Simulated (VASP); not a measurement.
# GaO3 (Pm-3m) in VASP: single point with PBE

Aim: the single point of GaO3 with PBE.

Program: VASP 6.6.1. These are calculated values, not measurements. Logs are shortened: lines on timing, memory, paths and dates and some standing lists are left out, and cuts for length are marked.

### Step 1. The cell of the first run

It takes space group Pm-3m (No. 221, cubic). Conventional cell: a = 3.446 Å, b = 3.446 Å, c = 3.446 Å, α = 90.00°, β = 90.00°, γ = 90.00°. Ga (site symmetry m-3m) has 12 O at 2.44 Å within 3.2 Å. O (site symmetry 4/mmm) has 4 Ga at 2.44 Å and 8 O at 2.44 Å within 3.2 Å.

The cell was generated, and may not be a known phase.

### Step 2. Single point, PBE

Contents of INCAR:

```
PREC = Accurate
ENCUT = 600
EDIFF = 1E-6
ISMEAR = 0
SIGMA = 0.1
LREAL = F
LASPH = T
NELM = 120
ALGO = Normal
ISIF = 2
LWAVE = F
LCHARG = F
GGA = PE
NBANDS = 24
GGA_COMPAT = F
```

Contents of KPOINTS:

```
Automatic mesh
0
Gamma
  6 6 6
```

Contents of POSCAR:

```
GaO3
1.0
    3.4463687600      0.0000000000      0.0000000000
    0.0000000000      3.4463687600      0.0000000000
    0.0000000000      0.0000000000      3.4463687600
Ga O
1 3
Direct
    0.0000000000      0.0000000000      0.0000000000
    0.0000000000      0.5000000000      0.5000000000
    0.5000000000      0.0000000000      0.5000000000
    0.5000000000      0.5000000000      0.0000000000
```

Potentials or basis: VASP PAW PBE potentials, release 64 (Ga_d, O).

Started as:

```console
cat potpaw_PBE.64/Ga_d/POTCAR potpaw_PBE.64/O/POTCAR > POTCAR
mpirun -np 1 vasp_std > vasp.out
```

OUTCAR:

```text
PREC = Accurate
   ENCUT = 600
   EDIFF = 1E-6
   ISMEAR = 0
   LREAL = F
   LASPH = T
   NELM = 120
   ISIF = 2
   GGA = PE

 ion  position               nearest neighbor table
   1  0.000  0.000  0.000-   2 2.44   3 2.44   4 2.44   2 2.44   3 2.44   2 2.44   4 2.44   2 2.44
                             3 2.44   4 2.44   3 2.44   4 2.44
   2  0.000  0.500  0.500-   1 2.44   1 2.44   1 2.44   1 2.44
   3  0.500  0.000  0.500-   1 2.44   1 2.44   1 2.44   1 2.44
   4  0.500  0.500  0.000-   1 2.44   1 2.44   1 2.44   1 2.44

  LATTYP: Found a simple cubic cell.
 ALAT       =     3.4463687600

  Lattice vectors:

 A1 = (   3.4463687600,   0.0000000000,   0.0000000000)
 A2 = (   0.0000000000,   3.4463687600,   0.0000000000)
 A3 = (   0.0000000000,   0.0000000000,   3.4463687600)

Analysis of symmetry for initial positions (statically):
=====================================================================
 Subroutine PRICEL returns:
 Original cell was already a primitive cell.

 Routine SETGRP: Setting up the symmetry group for a
 simple cubic supercell.

 Subroutine GETGRP returns: Found 48 space group operations
 (whereof 48 operations were pure point group operations)
 out of a pool of 48 trial point group operations.

The static configuration has the point symmetry O_h .

Analysis of symmetry for dynamics (positions and initial velocities):
=====================================================================
 Subroutine PRICEL returns:
 Original cell was already a primitive cell.

 Routine SETGRP: Setting up the symmetry group for a
 simple cubic supercell.

 Subroutine GETGRP returns: Found 48 space group operations
 (whereof 48 operations were pure point group operations)
 out of a pool of 48 trial point group operations.

The dynamic configuration has the point symmetry O_h .

 Subroutine INISYM returns: Found 48 space group operations
 (whereof 48 operations are pure point group operations),
 and found     1 'primitive' translations

----------------------------------------------------------------------------------------

                                     Primitive cell

  volume of cell :      40.9341

  direct lattice vectors                    reciprocal lattice vectors
     3.446368760  0.000000000  0.000000000     0.290160476  0.000000000  0.000000000
     0.000000000  3.446368760  0.000000000     0.000000000  0.290160476  0.000000000
     0.000000000  0.000000000  3.446368760     0.000000000  0.000000000  0.290160476

  length of vectors
     3.446368760  3.446368760  3.446368760     0.290160476  0.290160476  0.290160476

  position of ions in fractional coordinates (direct lattice)
     0.000000000  0.000000000  0.000000000
     0.000000000  0.500000000  0.500000000
     0.500000000  0.000000000  0.500000000
     0.500000000  0.500000000  0.000000000

  ion indices of the primitive-cell ions
   primitive index   ion index
                 1           1
                 2           2
                 3           3
                 4           4

----------------------------------------------------------------------------------------

 KPOINTS: Automatic mesh

Automatic generation of k-mesh.
 Grid dimensions read from file:
 generate k-points for:    6    6    6

 Generating k-lattice:

  Cartesian coordinates                     Fractional coordinates (reciprocal lattice)
     0.048360079  0.000000000  0.000000000     0.166666667  0.000000000  0.000000000
     0.000000000  0.048360079  0.000000000     0.000000000  0.166666667  0.000000000
     0.000000000  0.000000000  0.048360079     0.000000000  0.000000000  0.166666667

  Length of vectors
     0.048360079  0.048360079  0.048360079

  Shift w.r.t. Gamma in fractional coordinates (k-lattice)
     0.000000000  0.000000000  0.000000000

 Subroutine IBZKPT returns following result:
 ===========================================

 Found     20 irreducible k-points:

 Following reciprocal coordinates:
            Coordinates               Weight
  0.000000  0.000000  0.000000      1.000000
  0.166667  0.000000  0.000000      6.000000
  0.333333  0.000000  0.000000      6.000000
  0.500000  0.000000  0.000000      3.000000
  0.166667  0.166667  0.000000     12.000000
  0.333333  0.166667  0.000000     24.000000
[... 12 lines left out ...]
  0.500000  0.500000  0.333333      6.000000
  0.500000  0.500000  0.500000      1.000000
   k-points           NKPTS =     20   k-points in BZ     NKDIM =     20   number of bands    NBANDS=     24
   number of dos      NEDOS =    301   number of ions     NIONS =      4
   total plane-waves  NPLWV =  21952
   dimension x,y,z NGX =    28 NGY =   28 NGZ =   28
   dimension x,y,z NGXF=    56 NGYF=   56 NGZF=   56
   ions per type =               1   3
   NGX,Y,Z   is equivalent  to a cutoff of  13.51, 13.51, 13.51 a.u.
   NGXF,Y,Z  is equivalent  to a cutoff of  27.01, 27.01, 27.01 a.u.
 SYSTEM =  unknown system
   PREC   = accura    normal or accurate (medium, high low for compatibility)
   ISTART =      0    job   : 0-new  1-cont  2-samecut
   ICHARG =      2    charge: 1-file 2-atom 10-const
   ISPIN  =      1    spin polarized calculation?
   LNONCOLLINEAR =      F non collinear calculations
   LSORBIT =      F    spin-orbit coupling
   LASPH  =      T    aspherical Exc in radial PAW
   ENCUT  =  600.0 eV  44.10 Ry    6.64 a.u.   6.88  6.88  6.88*2*pi/ulx,y,z
   NELM   =    120;   NELMIN=  2; NELMDL= -5     # of ELM steps
   EDIFF  = 0.1E-05   stopping-criterion for ELM
   LREAL  =      F    real-space projection
   EDIFFG = 0.1E-04   stopping-criterion for IOM
   NSW    =      0    number of steps for IOM
   IBRION =     -1    ionic relax: 0-MD 1-quasi-New 2-CG
   NFREE  =      0    steps in history (QN), initial steepest desc. (CG)
   ISIF   =      2    stress and relaxation
   ISYM   =      2    0-nonsym 1-usesym 2-fastsym
   POTIM  = 0.5000    time-step for ionic-motion
   TEBEG  =    0.0;   TEEND  =   0.0 temperature during run
   PSTRESS=    0.0 pullay stress
   NELECT =      31.0000    total number of electrons
   NUPDOWN=      -1.0000    fix difference up-down
   EMIN   =  10.00;   EMAX   =-10.00  energy-range for DOS
   EFERMI =   0.00;   METHOD = LEGACY
   ISMEAR =     0;   SIGMA  =   0.10  broadening in eV -4-tet -1-fermi 0-gaus
   EFERMI_NEDOS =   21; number of points for ismear=-14 and -15
   IALGO  =     38    algorithm
   IMIX   =      4    mixing-type and parameters
     AMIX     =   0.40;   BMIX     =  1.00
     AMIX_MAG =   1.60;   BMIX_MAG =  1.00
  volume/ion in A,a.u.               =      10.23        69.06
  Fermi-wavevector in a.u.,A,eV,Ry     =   1.492223  2.819892 30.296483  2.226729
  Thomas-Fermi vector in A             =   2.604778
   LORBIT       =      0    0 simple, 1 ext, 2 COOP (PROOUT), +10 PAW based schemes
   GGA     = PE    functional components
   LHFCALC =     F    Hartree Fock is set to
   AEXX    =    0.0000 exact exchange contribution
   IVDW    =     0    specifies the selected vdW correction
   LEPSILON=     F    determine dielectric tensor
   LRPA    =     F    only Hartree local field effects (RPA)
 non-spin polarized calculation
 Gauss-broadening in eV      SIGMA  =   0.10
  energy-cutoff  :      600.00
  volume of cell :       40.93
 maximum number of plane-waves:      1406
 NGX is ok and might be reduce to    28

 number of electron      30.9999963 magnetization

 Free energy of the ion-electron system (eV)
  ---------------------------------------------------
  ext. energy  EPLUGINS =         0.00000000
  ---------------------------------------------------
  free energy    TOTEN  =       -15.13008909 eV

  energy without entropy =      -15.09114517  energy(sigma->0) =      -15.11061713

 E-fermi :   3.3920     XC(G=0): -11.6967

 val. band max:        3.3867495589   @ k =   0.5000   0.3333   0.1667
 cond. band min:       3.3998004588   @ k =   0.5000   0.0000   0.0000
 fundamental gap:      0.0130508999
 Fermi energy:         3.3919791692

 k-point     1 :       0.0000    0.0000    0.0000
  band No.  band energies     occupation
      1     -15.8572      2.00000
      2     -12.6083      2.00000
      3     -12.6083      2.00000
      4     -11.1241      2.00000
      5     -11.1241      2.00000
      6     -11.1241      2.00000
[... 16 lines left out ...]
     23      15.5246      0.00000
     24      18.2308      0.00000

 k-point     2 :       0.1667    0.0000    0.0000
  band No.  band energies     occupation
      1     -15.6744      2.00000
      2     -12.8125      2.00000
      3     -12.5442      2.00000
      4     -11.1367      2.00000
      5     -11.1367      2.00000
      6     -11.1236      2.00000
[... 16 lines left out ...]
     23      17.4848      0.00000
     24      18.7365      0.00000

 k-point     3 :       0.3333    0.0000    0.0000
  band No.  band energies     occupation
      1     -15.1746      2.00000
      2     -13.3807      2.00000
      3     -12.3971      2.00000
      4     -11.1615      2.00000
      5     -11.1615      2.00000
      6     -11.1374      2.00000
[... 16 lines left out ...]
     23      19.7374      0.00000
     24      20.3768      0.00000

 k-point     4 :       0.5000    0.0000    0.0000
  band No.  band energies     occupation
      1     -14.7032      2.00000
      2     -13.8965      2.00000
      3     -12.3093      2.00000
      4     -11.2197      2.00000
      5     -11.1738      2.00000
      6     -11.1738      2.00000
[... 16 lines left out ...]
     23      20.4351      0.00000
     24      22.8810      0.00000

 k-point     5 :       0.1667    0.1667    0.0000
  band No.  band energies     occupation
      1     -15.4985      2.00000
      2     -12.8567      2.00000
      3     -12.6436      2.00000
      4     -11.1559      2.00000
      5     -11.1369      2.00000
      6     -11.1348      2.00000
[... 343 lines left out ...]
 k-point    18 :       0.5000    0.3333    0.3333
  band No.  band energies     occupation
      1     -13.8713      2.00000
      2     -13.5799      2.00000
      3     -13.3025      2.00000
      4     -11.1309      2.00000
      5     -11.1165      2.00000
      6     -10.9987      2.00000
[... 16 lines left out ...]
     23      20.9291      0.00000
     24      21.2613      0.00000

 k-point    19 :       0.5000    0.5000    0.3333
  band No.  band energies     occupation
      1     -13.5961      2.00000
      2     -13.5573      2.00000
      3     -13.5573      2.00000
      4     -11.1199      2.00000
      5     -11.0984      2.00000
      6     -10.9576      2.00000
[... 16 lines left out ...]
     23      20.6429      0.00000
     24      20.6429      0.00000

 k-point    20 :       0.5000    0.5000    0.5000
  band No.  band energies     occupation
      1     -13.5565      2.00000
      2     -13.5565      2.00000
      3     -13.5565      2.00000
      4     -11.0968      2.00000
      5     -11.0968      2.00000
      6     -10.8816      2.00000
[... 16 lines left out ...]
     23      19.8004      0.00000
     24      19.8004      0.00000

------------------------ aborting loop because EDIFF is reached ----------------------------------------

  FORCE on cell =-STRESS in cart. coord.  units (eV):
  Direction    XX          YY          ZZ          XY          YZ          ZX
  --------------------------------------------------------------------------------------
  -------------------------------------------------------------------------------------
  Total       -4.0602480     -4.0602480     -4.0602480     -0.0000000     -0.0000000      0.0000000
  in kB     -158.9197632   -158.9197632   -158.9197632     -0.0000000     -0.0000000      0.0000000
  external PRESSURE =    -158.9197632 kB  Pullay stress =       0.0000000 kB

 VOLUME and BASIS-vectors are now :
 -----------------------------------------------------------------------------
  energy-cutoff  :      600.00
  volume of cell :       40.93
      direct lattice vectors                 reciprocal lattice vectors
     3.446368760  0.000000000  0.000000000     0.290160476  0.000000000  0.000000000
     0.000000000  3.446368760  0.000000000     0.000000000  0.290160476  0.000000000
     0.000000000  0.000000000  3.446368760     0.000000000  0.000000000  0.290160476

 POSITION                                       TOTAL-FORCE (eV/Angst)
 -----------------------------------------------------------------------------------
      0.00000      0.00000      0.00000         0.000000      0.000000      0.000000
      0.00000      1.72318      1.72318         0.000000      0.000000      0.000000
      1.72318      0.00000      1.72318         0.000000      0.000000      0.000000
      1.72318      1.72318      0.00000         0.000000      0.000000      0.000000
 -----------------------------------------------------------------------------------
    total drift:                               -0.000000      0.000000      0.000000

  FREE ENERGIE OF THE ION-ELECTRON SYSTEM (eV)
  ---------------------------------------------------
  free  energy   TOTEN  =       -15.1300890935 eV

  energy  without entropy=      -15.0911451653  energy(sigma->0) =      -15.11061713
```

Run time: 20 s. Hardware: 1 thread of Intel Xeon (Emerald Rapids), shared host; peak memory 0.16 GiB.

Results:

| Quantity | Value |
| --- | --- |
| Free energy | -15.1301 eV |
| Pressure | -15.9 GPa |
| Band gap on the k mesh | zero (an odd number of electrons rules out a gap without spin polarisation) |

Levels at points of the mesh, in eV from the Fermi level:
| k point | band 12 | band 13 | band 14 | band 15 | band 16 | band 17 | band 18 | band 19 |
| --- | --- | --- | --- | --- | --- | --- | --- | --- |
| (0.00, 0.00, 0.00) | -1.73 | -1.18 | -1.18 | -1.18 | 0.24 | 0.24 | 0.24 | 10.93 |
| (0.50, 0.00, 0.00) | -2.46 | -2.46 | -1.81 | -1.60 | 0.01 | 0.01 | 3.05 | 5.48 |
| (0.50, 0.50, 0.00) | -3.07 | -1.91 | -1.91 | -1.59 | 0.31 | 0.52 | 2.49 | 7.45 |
| (0.50, 0.50, 0.50) | -5.43 | -1.71 | 0.31 | 0.31 | 0.31 | 0.56 | 0.56 | 9.95 |

Caveat: the cell stands under tension; an odd number of electrons without spin polarisation forces a metal; a magnetic or distorted state may lie lower.
